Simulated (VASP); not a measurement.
# Zn3In4O (R3m) in VASP: single point with PBE

Aim: the single point of Zn3In4O with PBE.

All numbers are computed with VASP 6.6.1; they aren't measurements. Logs are shortened: lines on timing, memory, paths and dates and some standing lists are left out, and cuts for length are marked.

## (1) The cell of the first run

The structure is trigonal, space group R3m (No. 160). The conventional cell has a = 8.317 Å, b = 8.317 Å, c = 8.491 Å, α = 90.00°, β = 90.00°, γ = 120.00°. Zn (site symmetry m) has 1 O at 2.02 Å within 2.7 Å. Within 3.0 Å of In (site symmetry 3m) lie 1 O at 2.24 Å and 3 Zn at 2.93 Å and 3 In at 2.99 Å. In (site symmetry m) has 5 Zn at 2.98 to 3.51 Å and 8 In at 2.99 to 3.84 Å and 2 O at 3.59 to 3.93 Å within 4.0 Å. Within 2.7 Å of O (site symmetry 3m) lie 3 Zn at 2.02 Å and 1 In at 2.24 Å.

The cell was generated, and may not be a known phase.

## (2) Single point, PBE

INCAR

```
  PREC = Accurate
  ENCUT = 520
  EDIFF = 1E-7
  ISMEAR = 0
  SIGMA = 0.1
  LREAL = False
  LASPH = True
  NELM = 80
  ALGO = Normal
  ISIF = 2
  LWAVE = False
  LCHARG = True
  GGA = PE
  LELF = True
  LVHAR = True
  NBANDS = 57
```

KPOINTS

```
regular mesh
0
Gamma
  6 6 6
```

POSCAR

```
Zn3In4O
1.0
    4.1583102892      2.4008015648      2.8302704791
   -4.1583102892      2.4008015648      2.8302704791
    0.0000000000     -4.8016031297      2.8302704791
Zn In O
3 4 1
Direct
    0.8436687282      0.2341244483      0.8436687282
    0.8436687282      0.8436687282      0.2341244483
    0.2341244483      0.8436687282      0.8436687282
    0.6206048962      0.6206048962      0.6206048962
    0.3751272754      0.9938858364      0.3751272754
    0.3751272754      0.3751272754      0.9938858364
    0.9938858364      0.3751272754      0.3751272754
    0.8839796219      0.8839796219      0.8839796219
```

Potentials or basis: VASP PAW PBE potentials, release 64 (Zn, In_d, O).

Launch:

```sh
cat potpaw_PBE.64/Zn/POTCAR potpaw_PBE.64/In_d/POTCAR potpaw_PBE.64/O/POTCAR > POTCAR
mpirun -np 1 vasp_std > vasp.out
```

OUTCAR:

```text
PREC = Accurate
   ENCUT = 520
   EDIFF = 1E-7
   ISMEAR = 0
   LREAL = False
   LASPH = True
   NELM = 80
   ISIF = 2
   GGA = PE

 ion  position               nearest neighbor table
   1  0.844  0.234  0.844-   8 2.02   4 2.93   6 2.98   7 2.98   7 2.99   6 2.99   5 3.51
   2  0.844  0.844  0.234-   8 2.02   4 2.93   5 2.98   7 2.98   7 2.99   5 2.99   6 3.51
   3  0.234  0.844  0.844-   8 2.02   4 2.93   6 2.98   5 2.98   5 2.99   6 2.99   7 3.51
   4  0.621  0.621  0.621-   8 2.24   2 2.93   3 2.93   1 2.93   6 2.99   7 2.99   5 2.99   5 3.65
                             7 3.65   6 3.65
   5  0.375  0.994  0.375-   2 2.98   3 2.98   4 2.99   3 2.99   2 2.99   6 3.17   7 3.17   1 3.51
                             4 3.65   7 3.84   7 3.84   6 3.84   6 3.84
   6  0.375  0.375  0.994-   3 2.98   1 2.98   4 2.99   3 2.99   1 2.99   5 3.17   7 3.17   2 3.51
                             4 3.65   5 3.84   7 3.84   5 3.84   7 3.84
   7  0.994  0.375  0.375-   2 2.98   1 2.98   4 2.99   1 2.99   2 2.99   6 3.17   5 3.17   3 3.51
                             4 3.65   5 3.84   5 3.84   6 3.84   6 3.84
   8  0.884  0.884  0.884-   1 2.02   3 2.02   2 2.02   4 2.24

  LATTYP: Found a trigonal (rhomboedric) cell.
 ALAT       =     5.5736723621
 COS(alpha) =    -0.1132197674

  Lattice vectors:

 A1 = (   4.1583102892,   2.4008015648,   2.8302704791)
 A2 = (  -4.1583102892,   2.4008015648,   2.8302704791)
 A3 = (   0.0000000000,  -4.8016031297,   2.8302704791)

Analysis of symmetry for initial positions (statically):
=====================================================================
 Subroutine PRICEL returns:
 Original cell was already a primitive cell.

 Routine SETGRP: Setting up the symmetry group for a
 trigonal (rhombohedral) supercell.

 Subroutine GETGRP returns: Found  6 space group operations
 (whereof  6 operations were pure point group operations)
 out of a pool of 12 trial point group operations.

The static configuration has the point symmetry C_3v.

Analysis of symmetry for dynamics (positions and initial velocities):
=====================================================================
 Subroutine PRICEL returns:
 Original cell was already a primitive cell.

 Routine SETGRP: Setting up the symmetry group for a
 trigonal (rhombohedral) supercell.

 Subroutine GETGRP returns: Found  6 space group operations
 (whereof  6 operations were pure point group operations)
 out of a pool of 12 trial point group operations.
[... 118 lines left out ...]
   NFREE  =      0    steps in history (QN), initial steepest desc. (CG)
   ISIF   =      2    stress and relaxation
   ISYM   =      2    0-nonsym 1-usesym 2-fastsym
   POTIM  = 0.5000    time-step for ionic-motion
   TEBEG  =    0.0;   TEEND  =   0.0 temperature during run
   PSTRESS=    0.0 pullay stress
   NELECT =      94.0000    total number of electrons
   NUPDOWN=      -1.0000    fix difference up-down
   EMIN   =  10.00;   EMAX   =-10.00  energy-range for DOS
   EFERMI =   0.00;   METHOD = LEGACY
   ISMEAR =     0;   SIGMA  =   0.10  broadening in eV -4-tet -1-fermi 0-gaus
   EFERMI_NEDOS =   21; number of points for ismear=-14 and -15
   IALGO  =     38    algorithm
   IMIX   =      4    mixing-type and parameters
     AMIX     =   0.40;   BMIX     =  1.00
     AMIX_MAG =   1.60;   BMIX_MAG =  1.00
  volume/ion in A,a.u.               =      21.19       143.01
  Fermi-wavevector in a.u.,A,eV,Ry     =   1.344931  2.541551 24.610753  1.808839
  Thomas-Fermi vector in A             =   2.472885
   LORBIT       =      0    0 simple, 1 ext, 2 COOP (PROOUT), +10 PAW based schemes
   GGA     = PE    functional components
   LHFCALC =     F    Hartree Fock is set to
   AEXX    =    0.0000 exact exchange contribution
   IVDW    =     0    specifies the selected vdW correction
   LEPSILON=     F    determine dielectric tensor
   LRPA    =     F    only Hartree local field effects (RPA)
 non-spin polarized calculation
 Gauss-broadening in eV      SIGMA  =   0.10
  energy-cutoff  :      520.00
  volume of cell :      169.53
 maximum number of plane-waves:      4589
 NGX is ok and might be reduce to    42

 number of electron      93.9999983 magnetization

 Free energy of the ion-electron system (eV)
  ---------------------------------------------------
  ext. energy  EPLUGINS =         0.00000000
  ---------------------------------------------------
  free energy    TOTEN  =       -19.91844794 eV

  energy without entropy =      -19.90389953  energy(sigma->0) =      -19.91117374

 E-fermi :   5.2839     XC(G=0): -10.2847

 val. band max:        5.2799554599   @ k =  -0.1667   0.1667   0.0000
 cond. band min:       5.3115944770   @ k =   0.3333   0.0000  -0.0000
 fundamental gap:      0.0316390171
 Fermi energy:         5.2839372413

 k-point     1 :       0.0000    0.0000    0.0000
  band No.  band energies     occupation
      1     -13.6253      2.00000
      2      -9.4506      2.00000
      3      -9.4384      2.00000
      4      -9.4384      2.00000
      5      -9.3261      2.00000
      6      -9.3261      2.00000
[... 1429 lines left out ...]
     56      10.8483      0.00000
     57      11.1775      0.00000

 [... further k-points ...]

------------------------ aborting loop because EDIFF is reached ----------------------------------------

  FORCE on cell =-STRESS in cart. coord.  units (eV):
  Direction    XX          YY          ZZ          XY          YZ          ZX
  --------------------------------------------------------------------------------------
  -------------------------------------------------------------------------------------
  Total        0.1280050      0.1280050      0.1084247      0.0000000     -0.0000000     -0.0000000
  in kB        1.2097206      1.2097206      1.0246760      0.0000000     -0.0000000     -0.0000000
  external PRESSURE =       1.1480391 kB  Pullay stress =       0.0000000 kB

 VOLUME and BASIS-vectors are now :
 -----------------------------------------------------------------------------
  energy-cutoff  :      520.00
  volume of cell :      169.53
      direct lattice vectors                 reciprocal lattice vectors
     4.158310289  2.400801565  2.830270479     0.120241147  0.069421259  0.117774374
    -4.158310289  2.400801565  2.830270479    -0.120241147  0.069421259  0.117774374
     0.000000000 -4.801603130  2.830270479     0.000000000 -0.138842518  0.117774374

 POSITION                                       TOTAL-FORCE (eV/Angst)
 -----------------------------------------------------------------------------------
      2.53467     -1.46339      5.43826        -0.037296      0.021533      0.015999
      0.00000      2.92679      5.43826         0.000000     -0.043066      0.015999
     -2.53467     -1.46339      5.43826         0.037296      0.021533      0.015999
      0.00000     -0.00000      5.26944         0.000000      0.000000     -0.022788
     -2.57299      1.48552      4.93639        -0.000282      0.000163      0.002628
      0.00000     -2.97103      4.93639         0.000000     -0.000325      0.002628
      2.57299      1.48552      4.93639         0.000282      0.000163      0.002628
      0.00000     -0.00000      7.50570         0.000000      0.000000     -0.033092
 -----------------------------------------------------------------------------------
    total drift:                                0.000000      0.000001     -0.002435

  FREE ENERGIE OF THE ION-ELECTRON SYSTEM (eV)
  ---------------------------------------------------
  free  energy   TOTEN  =       -19.9184479428 eV

  energy  without entropy=      -19.9038995332  energy(sigma->0) =      -19.91117374
```

Wall time 13 min (1 thread of Intel Xeon 8259CL, shared host); peak memory 0.4 GiB.

Results:

* Free energy: -19.9184 eV
* Pressure: 0.1 GPa
* Largest force: 0.046 eV/Å
* Band gap on the k mesh: zero (bands 47 and 48 overlap by 2.21 eV)

Forces in eV/Å, atoms in the order of the input:
```
Zn  -0.037  0.022  0.016
Zn   0.000 -0.043  0.016
Zn   0.037  0.022  0.016
In   0.000  0.000 -0.023
In   0.000  0.000  0.003
In   0.000  0.000  0.003
In   0.000  0.000  0.003
O    0.000  0.000 -0.033
```

Levels at points of the mesh, in eV from the Fermi level:
| k point | band 44 | band 45 | band 46 | band 47 | band 48 | band 49 | band 50 | band 51 |
| --- | --- | --- | --- | --- | --- | --- | --- | --- |
| (0.00, 0.00, 0.00) | -2.03 | -2.03 | -1.09 | 0.39 | 0.85 | 0.85 | 1.13 | 1.13 |
| (0.50, 0.00, 0.00) | -2.61 | -1.48 | -0.88 | -0.42 | -0.38 | 0.75 | 1.64 | 1.94 |
| (0.50, 0.50, 0.00) | -2.03 | -1.31 | -1.12 | -0.53 | -0.30 | 0.46 | 2.27 | 2.98 |
| (0.50, 0.50, 0.50) | -2.37 | -2.37 | -1.69 | -0.10 | 3.48 | 3.48 | 3.62 | 4.07 |

Caveat: spin-orbit coupling is left out, which moves the levels of the heavy elements.

The gap in the log of VASP goes by the Fermi energy; the results here count the filled bands.